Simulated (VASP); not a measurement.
A run of VASP 6.6.1 is set up as follows.

Contents of INCAR:

```
SYSTEM = PbSe
PREC = Accurate ; ENCUT = 500
EDIFF = 1E-6 ; ISMEAR = 0
SIGMA = 0.1 ; LREAL = .False.
LASPH = .True. ; NELM = 120
ALGO = Normal ; ISIF = 2
LWAVE = .False. ; LCHARG = .False.
GGA = CA ; NBANDS = 17
GGA_COMPAT = .False.
```

The input KPOINTS:

```
regular mesh
0
Gamma
  6 6 6
  0 0 0
```

POSCAR

```
PbSe
1.0
    0.0000000000      3.0600000000      3.0600000000
    3.0600000000      0.0000000000      3.0600000000
    3.0600000000      3.0600000000      0.0000000000
Pb Se
1 1
Direct
    0.0000000000      0.0000000000      0.0000000000
    0.5000000000      0.5000000000      0.5000000000
```

Potentials or basis: VASP PAW LDA potentials, release 64 (Pb_d, Se).

Launch:

```bash
$ cat potpaw_LDA.64/Pb_d/POTCAR potpaw_LDA.64/Se/POTCAR > POTCAR
$ mpirun -np 1 vasp_std > vasp.out
```

**Question.** Estimate the pressure.

**Answer.** -2.1 GPa.

**Question.** Estimate the band gap on the k mesh.

**Answer.** 0.16 eV.

Caveat: spin-orbit coupling is left out, which moves the levels of the heavy elements. A k mesh can miss the band edges.

Run time: the LDA single point behind this (2 atoms in its input) needed 8.9 s (wall time) on one MPI rank of Intel Xeon Platinum 8259CL (Skylake/Cascade Lake). The host was shared, so the time is rough.
